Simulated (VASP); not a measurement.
# BAs in VASP: a series of runs, part 2 of 2

VASP 6.6.1. Earlier steps stand in the parts before.

### 4 Single point, PBE

This run uses another cell than the first one, of 13.63 Å³/atom.

File INCAR:

```
PREC     = Accurate       # precision mode
ENCUT    = 560            # plane-wave cutoff, eV
EDIFF    = 1E-6           # SCF threshold, eV
ISMEAR   = 0              # smearing method
SIGMA    = 0.1            # smearing width, eV
LREAL    = Auto         
LASPH    = T              # aspherical terms in the spheres
NELM     = 120            # most SCF steps
ALGO     = Normal         # electronic algorithm
ISIF     = 2              # what is computed and relaxed
LWAVE    = F              # write WAVECAR
LCHARG   = F              # write CHGCAR
GGA      = PE             # functional
ISYM     = -1           
NBANDS   = 46             # bands
GGA_COMPAT= F
```

File KPOINTS:

```
explicit points
4
Reciprocal
  0.25000000   0.25000000   0.25000000 2
  0.25000000   0.25000000   0.75000000 2
  0.25000000   0.75000000   0.25000000 2
  0.25000000   0.75000000   0.75000000 2
```

File POSCAR:

```
BAs
1.0
    4.7770000000      0.0000000000      4.7770000000
    4.7770000000      4.7770000000      0.0000000000
    0.0000000000      4.7770000000      4.7770000000
B As
8 8
Direct
    0.0000000000      0.0000000000      0.0000000000
    0.0000000000      0.5000000000      0.0000000000
    0.5000000000      0.0000000000      0.0000000000
    0.5000000000      0.5000000000      0.0000000000
    0.0000000000      0.0000000000      0.5000000000
    0.0000000000      0.5000000000      0.5000000000
    0.5000000000      0.0000000000      0.5000000000
    0.5000000000      0.5000000000      0.5000000000
    0.3750000000      0.3750000000      0.3750000000
    0.3750000000      0.8750000000      0.3750000000
    0.8750000000      0.3750000000      0.3750000000
    0.8750000000      0.8750000000      0.3750000000
    0.3750000000      0.3750000000      0.8750000000
    0.3750000000      0.8750000000      0.8750000000
    0.8750000000      0.3750000000      0.8750000000
    0.8750000000      0.8750000000      0.8750000000
```

Potentials or basis: VASP PAW PBE potentials, release 64 (B, As).

Command:

```sh
$ cat potpaw_PBE.64/B/POTCAR potpaw_PBE.64/As/POTCAR > POTCAR
$ mpirun -np 1 vasp_std > vasp.out
```

OUTCAR:

```text
PREC = Accurate
   ENCUT = 560
   EDIFF = 1E-6
   ISMEAR = 0
   LREAL = Auto
   LASPH = T
   NELM = 120
   ISIF = 2
   GGA = PE
   ISYM = -1

 ion  position               nearest neighbor table
   1  0.000  0.000  0.000-  12 2.07  14 2.07  15 2.07  16 2.07
   2  0.000  0.500  0.000-  11 2.07  13 2.07  16 2.07  15 2.07
   3  0.500  0.000  0.000-  10 2.07  13 2.07  16 2.07  14 2.07
   4  0.500  0.500  0.000-   9 2.07  14 2.07  15 2.07  13 2.07
   5  0.000  0.000  0.500-  10 2.07  11 2.07  16 2.07  12 2.07
   6  0.000  0.500  0.500-   9 2.07  12 2.07  15 2.07  11 2.07
[... 8 lines left out ...]
  15  0.875  0.375  0.875-   1 2.07   4 2.07   6 2.07   2 2.07
  16  0.875  0.875  0.875-   2 2.07   3 2.07   5 2.07   1 2.07

IMPORTANT INFORMATION: All symmetrisations will be switched off!
NOSYMM: (Re-)initialisation of all symmetry stuff for point group C_1.

----------------------------------------------------------------------------------------

                                     Primitive cell

  volume of cell :     218.0197

  direct lattice vectors                    reciprocal lattice vectors
     4.777000000  0.000000000  4.777000000     0.104668202 -0.104668202  0.104668202
     4.777000000  4.777000000  0.000000000     0.104668202  0.104668202 -0.104668202
     0.000000000  4.777000000  4.777000000    -0.104668202  0.104668202  0.104668202

  length of vectors
     6.755698187  6.755698187  6.755698187     0.181290643  0.181290643  0.181290643

  position of ions in fractional coordinates (direct lattice)
     0.000000000  0.000000000  0.000000000
     0.000000000  0.500000000  0.000000000
     0.500000000  0.000000000  0.000000000
     0.500000000  0.500000000  0.000000000
     0.000000000  0.000000000  0.500000000
     0.000000000  0.500000000  0.500000000
[... 8 lines left out ...]
     0.875000000  0.375000000  0.875000000
     0.875000000  0.875000000  0.875000000

  ion indices of the primitive-cell ions
   primitive index   ion index
                 1           1
                 2           2
                 3           3
                 4           4
                 5           5
                 6           6
[... 8 lines left out ...]
                15          15
                16          16

----------------------------------------------------------------------------------------

 KPOINTS: explicit points

Read explicit list of k-points.

 Found      4 k-points:

 Following reciprocal coordinates:
            Coordinates               Weight
  0.250000  0.250000  0.250000      0.250000
  0.250000  0.250000  0.750000      0.250000
  0.250000  0.750000  0.250000      0.250000
  0.250000  0.750000  0.750000      0.250000
   k-points           NKPTS =      4   k-points in BZ     NKDIM =      4   number of bands    NBANDS=     46
   number of dos      NEDOS =    301   number of ions     NIONS =     16
   total plane-waves  NPLWV = 157464
   dimension x,y,z NGX =    54 NGY =   54 NGZ =   54
   dimension x,y,z NGXF=   108 NGYF=  108 NGZF=  108
   ions per type =               8   8
   NGX,Y,Z   is equivalent  to a cutoff of  13.29, 13.29, 13.29 a.u.
   NGXF,Y,Z  is equivalent  to a cutoff of  26.58, 26.58, 26.58 a.u.
 SYSTEM =  unknown system
   PREC   = accura    normal or accurate (medium, high low for compatibility)
   ISTART =      0    job   : 0-new  1-cont  2-samecut
   ICHARG =      2    charge: 1-file 2-atom 10-const
   ISPIN  =      1    spin polarized calculation?
   LNONCOLLINEAR =      F non collinear calculations
   LSORBIT =      F    spin-orbit coupling
   LASPH  =      T    aspherical Exc in radial PAW
   ENCUT  =  560.0 eV  41.16 Ry    6.42 a.u.  13.04 13.04 13.04*2*pi/ulx,y,z
   NELM   =    120;   NELMIN=  2; NELMDL= -5     # of ELM steps
   EDIFF  = 0.1E-05   stopping-criterion for ELM
   LREAL  =      T    real-space projection
   EDIFFG = 0.1E-04   stopping-criterion for IOM
   NSW    =      0    number of steps for IOM
   IBRION =     -1    ionic relax: 0-MD 1-quasi-New 2-CG
   NFREE  =      0    steps in history (QN), initial steepest desc. (CG)
   ISIF   =      2    stress and relaxation
   ISYM   =     -1    0-nonsym 1-usesym 2-fastsym
   POTIM  = 0.5000    time-step for ionic-motion
   TEBEG  =    0.0;   TEEND  =   0.0 temperature during run
   PSTRESS=    0.0 pullay stress
   NELECT =      64.0000    total number of electrons
   NUPDOWN=      -1.0000    fix difference up-down
   EMIN   =  10.00;   EMAX   =-10.00  energy-range for DOS
   EFERMI =   0.00;   METHOD = LEGACY
   ISMEAR =     0;   SIGMA  =   0.10  broadening in eV -4-tet -1-fermi 0-gaus
   EFERMI_NEDOS =   21; number of points for ismear=-14 and -15
   IALGO  =     38    algorithm
   IMIX   =      4    mixing-type and parameters
     AMIX     =   0.40;   BMIX     =  1.00
     AMIX_MAG =   1.60;   BMIX_MAG =  1.00
  volume/ion in A,a.u.               =      13.63        91.95
  Fermi-wavevector in a.u.,A,eV,Ry     =   1.088018  2.056057 16.106360  1.183784
  Thomas-Fermi vector in A             =   2.224191
   LORBIT       =      0    0 simple, 1 ext, 2 COOP (PROOUT), +10 PAW based schemes
   GGA     = PE    functional components
   LHFCALC =     F    Hartree Fock is set to
   AEXX    =    0.0000 exact exchange contribution
   IVDW    =     0    specifies the selected vdW correction
   LEPSILON=     F    determine dielectric tensor
   LRPA    =     F    only Hartree local field effects (RPA)
 non-spin polarized calculation
 Gauss-broadening in eV      SIGMA  =   0.10
  energy-cutoff  :      560.00
  volume of cell :      218.02
 maximum number of plane-waves:      6570
 NGX is ok and might be reduce to    54
   NGX = 27   NGY = 27   NGZ = 27

 number of electron      63.9999995 magnetization

 Free energy of the ion-electron system (eV)
  ---------------------------------------------------
  ext. energy  EPLUGINS =         0.00000000
  ---------------------------------------------------
  free energy    TOTEN  =       -91.24923618 eV

  energy without entropy =      -91.24923618  energy(sigma->0) =      -91.24923618

 E-fermi :   6.2035     XC(G=0): -10.5838

 val. band max:        5.6857001672   @ k =   0.2500   0.2500   0.2500
 cond. band min:       7.7513540502   @ k =   0.2500   0.2500   0.2500
 fundamental gap:      2.0656538830
 Fermi energy:         6.2035352426

 k-point     1 :       0.2500    0.2500    0.2500
  band No.  band energies     occupation
      1      -9.0191      2.00000
      2      -7.1695      2.00000
      3      -6.3101      2.00000
      4      -6.3101      2.00000
      5      -6.3101      2.00000
      6      -5.4603      2.00000
[... 36 lines left out ...]
     43       9.5067      0.00000
     44       9.9809      0.00000

 k-point     2 :       0.2500    0.2500    0.7500
  band No.  band energies     occupation
      1      -8.3475      2.00000
      2      -7.7154      2.00000
      3      -7.0654      2.00000
      4      -6.5516      2.00000
      5      -6.5516      2.00000
      6      -5.7813      2.00000
[... 36 lines left out ...]
     43      11.0395      0.00000
     44      11.1955      0.00000

 k-point     3 :       0.2500    0.7500    0.2500
  band No.  band energies     occupation
      1      -8.3475      2.00000
      2      -7.7154      2.00000
      3      -7.0654      2.00000
      4      -6.5516      2.00000
      5      -6.5516      2.00000
      6      -5.7813      2.00000
[... 36 lines left out ...]
     43      11.0395      0.00000
     44      11.1955      0.00000

 k-point     4 :       0.2500    0.7500    0.7500
  band No.  band energies     occupation
      1      -8.3475      2.00000
      2      -7.7154      2.00000
      3      -7.0654      2.00000
      4      -6.5516      2.00000
      5      -6.5516      2.00000
      6      -5.7813      2.00000
[... 36 lines left out ...]
     43      11.0395      0.00000
     44      11.1955      0.00000
 [bands above 44 left out]

------------------------ aborting loop because EDIFF is reached ----------------------------------------

  FORCE on cell =-STRESS in cart. coord.  units (eV):
  Direction    XX          YY          ZZ          XY          YZ          ZX
  --------------------------------------------------------------------------------------
  -------------------------------------------------------------------------------------
  Total        4.5805792      4.5805692      4.5805676     -1.8649064     -1.8648700     -1.8648947
  in kB       33.6616389     33.6615654     33.6615541    -13.7047749    -13.7045075    -13.7046890
  external PRESSURE =      33.6615861 kB  Pullay stress =       0.0000000 kB

 VOLUME and BASIS-vectors are now :
 -----------------------------------------------------------------------------
  energy-cutoff  :      560.00
  volume of cell :      218.02
      direct lattice vectors                 reciprocal lattice vectors
     4.777000000  0.000000000  4.777000000     0.104668202 -0.104668202  0.104668202
     4.777000000  4.777000000  0.000000000     0.104668202  0.104668202 -0.104668202
     0.000000000  4.777000000  4.777000000    -0.104668202  0.104668202  0.104668202

 POSITION                                       TOTAL-FORCE (eV/Angst)
 -----------------------------------------------------------------------------------
      0.00000      0.00000      0.00000         0.027719      0.027717      0.027720
      2.38850      2.38850      0.00000         0.027724      0.027724      0.027721
      2.38850      0.00000      2.38850         0.027720      0.027717      0.027722
      4.77700      2.38850      2.38850         0.027725      0.027725      0.027719
      0.00000      2.38850      2.38850         0.027720      0.027716      0.027720
      2.38850      4.77700      2.38850         0.027721      0.027721      0.027718
[... 8 lines left out ...]
      5.97125      5.97125      8.35975        -0.027719     -0.027717     -0.027725
      8.35975      8.35975      8.35975        -0.027725     -0.027725     -0.027721
 -----------------------------------------------------------------------------------
    total drift:                               -0.000945     -0.000917     -0.000913

  FREE ENERGIE OF THE ION-ELECTRON SYSTEM (eV)
  ---------------------------------------------------
  free  energy   TOTEN  =       -91.2492361784 eV

  energy  without entropy=      -91.2492361784  energy(sigma->0) =      -91.24923618
```

It took 59 s on 1 thread of Intel Xeon 6975P-C (Granite Rapids), shared host; peak memory 0.37 GiB.

The run converged, but its numbers aren't listed here, since they failed a check.

Caveat: the result breaks the symmetry of the cell; the cell stands under pressure; a shifted mesh leaves out Γ, where band edges can lie.
